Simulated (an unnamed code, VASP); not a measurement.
## One calculation of Fe3Ge2, two programs

INCAR

```
PREC     = Accurate       # precision mode
ENCUT    = 600            # plane-wave cutoff, eV
EDIFF    = 1E-6           # SCF threshold, eV
ISMEAR   = 0              # smearing method
SIGMA    = 0.1            # smearing width, eV
LREAL    = False          # projectors in reciprocal space
LASPH    = True           # aspherical terms in the spheres
NELM     = 200            # most SCF steps
ALGO     = Normal         # electronic algorithm
ISIF     = 2              # what is computed and relaxed
LWAVE    = False          # write WAVECAR
LCHARG   = False          # write CHGCAR
ISPIN    = 2              # spin polarisation
MAGMOM   = 4 4 4 0 0      # initial moments
LORBIT   = 11             # projections on sites
LMAXMIX  = 4              # l up to which the mixer works
GGA      = PE             # functional
NBANDS   = 38             # bands
GGA_COMPAT= False
```

File KPOINTS:

```
Automatic mesh
0
Gamma
  6 6 4
```

POSCAR

```
Fe3Ge2
1.0
    3.4648222100      0.0000000000      0.0000000000
   -1.7324111000      3.0006240500      0.0000000000
    0.0000000000      0.0000000000      7.2591333400
Fe Ge
3 2
Direct
    0.3333333300      0.6666666700      0.9313336200
    0.6666666700      0.3333333300      0.9313336200
    0.0000000000      0.0000000000      0.1368891200
    0.3333333300      0.6666666700      0.4597541900
    0.6666666700      0.3333333300      0.4597541900
```

Input for the unnamed code:

```yaml
crystal:
  lattice:
    - [3.46482221, 0.0, 0.0]
    - [-1.7324111, 3.00062405, 0.0]
    - [0.0, 0.0, 7.25913334]
  atoms:
    - { symbol: Fe, position: [0.33333333, 0.66666667, 0.93133362], spin: 4.0 }
    - { symbol: Fe, position: [0.66666667, 0.33333333, 0.93133362], spin: 4.0 }
    - { symbol: Fe, position: [0.0, 0.0, 0.13688912], spin: 4.0 }
    - { symbol: Ge, position: [0.33333333, 0.66666667, 0.45975419] }
    - { symbol: Ge, position: [0.66666667, 0.33333333, 0.45975419] }
basis:
  ecutwfc: 420
kpoints:
  mp_grid: { grid: [6, 6, 4] }
hamiltonian:
  xc: pbe
scf:
  occupations: { method: gaussian, width: 0.1 }
  lower_state_search: "off"
output:
  forces: true
  stress: true
  eigenvalues: true
  populations: true
magnetization:
  spin_polarized: true
```

Alike in both runs: task single point; functional PBE; k mesh 6 × 6 × 4; occupations gaussian, width 0.1 eV; collinear spin.

```csv
,VASP,unnamed code
version,VASP 6.6.1,unnamed code
potentials or method,"VASP PAW PBE potentials, release 64 (Fe, Ge_d), cutoff 600 eV","scalar-relativistic, plane waves, PAW"
valence electrons in the cell,52,76
```

```csv
,VASP,unnamed code,unnamed code less VASP
gap on the k mesh at the Fermi level (eV),none,none,-
rms of the force components (eV/Å),0.224,0.225,+0.0010
net moment per atom (μB),0.73,0.72,-0.008
size of the moment on the site where the two differ most (μB),0.38,0.36,-0.017
```

Site moments also hang on the region over which each program counts them. Atom by atom the forces differ by 0.002 eV/Å (rms over components). A gap of «none» marks a metal or a gap that the smearing closes. The functional is the same, so the differences come from potentials, cutoffs and numerics. VASP's potentials hold 52 valence electrons a cell and the unnamed code's 76, so a difference there can come from the potentials and not from the codes.

Cost of the runs:

- unnamed code: 31 s of wall time on 1 thread of an Intel Xeon Platinum 8375C (Ice Lake), started by `dft run input.yaml --threads 1 --pin off --max-ram 2560MiB --backend cpu --events-out ev --progress --plain --runs-dir out`.

Each time is that of a single run on a shared host, so it is rough. A run may also have computed things that aren't shown. The unnamed code was a development build.
